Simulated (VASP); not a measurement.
Write the native input for VASP 6.6.1 that does the following.

| Quantity | Value |
| --- | --- |
| Task | single point |
| Functional | PBE |
| Potentials or basis | VASP PAW PBE potentials, release 64 (Tm, In_d, F) |
| Cutoff | 600 eV |
| k mesh | 2 × 3 × 3 |
| Occupations | gaussian, width 0.15 eV |
| Spin | no spin polarisation |
| Dipole correction | no |
| Further INCAR settings | ALGO = Normal; EDIFF = 1e-06; NBANDS = 41 |

The structure of TmInF4 lies in POSCAR:

```
TmInF4
1.0
    6.6425395513      0.0000000000      0.0000000000
    0.0000000000      2.6829995810      2.6828293352
    0.0000000000     -2.6829995810      2.6828293352
Tm In F
1 1 4
Direct
    0.0000000000     -0.0037124968     -0.0037124968
    0.5000000000      0.5015262150      0.5015262150
    0.1871291507      0.4959129024     -0.0040889865
    0.8128708493     -0.0040889865      0.4959129024
    0.1871291507     -0.0040889865      0.4959129024
    0.8128708493      0.4959129024     -0.0040889865
```

The cell was generated, and may not be a known phase.

These files were run (other wordings do the same):

INCAR

```
PREC = Accurate
ENCUT = 600
EDIFF = 1E-6
ISMEAR = 0
SIGMA = 0.15
LREAL = False
LASPH = True
NELM = 200
ALGO = Normal
ISIF = 2
LWAVE = False
LCHARG = False
GGA = PE
NBANDS = 41
GGA_COMPAT = False
LMAXMIX = 6
```

KPOINTS

```
Automatic mesh
0
Gamma
  2 3 3
```

Potentials or basis: VASP PAW PBE potentials, release 64 (Tm, In_d, F).

The run is started by

```bash
$ cat potpaw_PBE.64/Tm/POTCAR potpaw_PBE.64/In_d/POTCAR potpaw_PBE.64/F/POTCAR > POTCAR
$ mpirun -np 1 vasp_std > vasp.out
```

Results of the run:

- Pressure: 2.8 GPa
- Largest force: 0.674 eV/Å
- Band gap on the k mesh: zero (bands 32 and 33 overlap by 0.07 eV)

Caveat: the k points lie up to 0.55 Å⁻¹ apart; spin-orbit coupling is left out, which moves the levels of the heavy elements; the run has no spin polarisation; semilocal functionals describe open f shells poorly, which spoils levels, moments and volumes.

Wall time 4.7 min on 1 thread of Intel Xeon 8481C, with other jobs on the host, peak memory 0.24 GiB.
